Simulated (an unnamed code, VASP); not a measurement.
# YHf2Ge3: VASP beside the unnamed code

```
CELL_PARAMETERS angstrom
5.72230 0.00000 0.00000
-2.86115 4.95566 0.00000
0.00000 0.00000 4.49399
ATOMIC_POSITIONS crystal
Y 0.00000 0.00000 0.00000
Hf 0.33333 0.66667 0.00000
Hf 0.66667 0.33333 0.00000
Ge 0.50000 0.00000 0.50000
Ge 0.50000 0.50000 0.50000
Ge 0.00000 0.50000 0.50000
```

Change from the starting cell: species swapped into the TbB2Ru3 type (P6/mmm, No. 191).

Alike in both runs: functional PBE; k mesh 3 × 3 × 6; occupations gaussian, width 0.1 eV; no spin polarisation.

The unnamed code relaxed the structure, and its values are those at the end. VASP's run is a single point on that final structure, the one shown.

|  | VASP | unnamed code |
| --- | --- | --- |
| version | VASP 6.6.1 | unnamed code |
| potentials or method | VASP PAW PBE potentials, release 64 (Y_sv, Hf_pv, Ge_d) | scalar-relativistic, plane waves, PAW |
| plane-wave cutoff (eV) | 520 | 420 |
| valence electrons in the cell | 73 | 105 |

VASP gave:

```
gap on the k mesh at the Fermi level (eV) : none
pressure (GPa)                            : -0.1
```

Estimate the unnamed code's values.

gap on the k mesh at the Fermi level (eV): none; pressure (GPa): 0.0.

A gap of «none» marks a metal or a gap that the smearing closes. VASP's potentials hold 73 valence electrons a cell and the unnamed code's 105, so a difference there can come from the potentials and not from the codes.

The k mesh is coarse, so the values compare programs but aren't converged. Neither program's run includes spin-orbit coupling.

Cost of the runs:

|  | VASP | unnamed code |
| --- | --- | --- |
| wall time | not given | 62 s |
| run on | 1 core | 1 thread |
| processor | Intel Xeon 8259CL | Intel Xeon 6975P-C (Granite Rapids) |
| launch command | `mpirun -np 1 vasp_std > vasp.out` | `dft run input.yaml --threads 1 --pin off --max-ram 2560MiB --backend cpu --events-out ev --progress --plain --runs-dir out` |

Each run was timed once on a shared host, so it is rough. The unnamed code's time covers its whole relaxation, of 17 steps. The unnamed code was a development build.
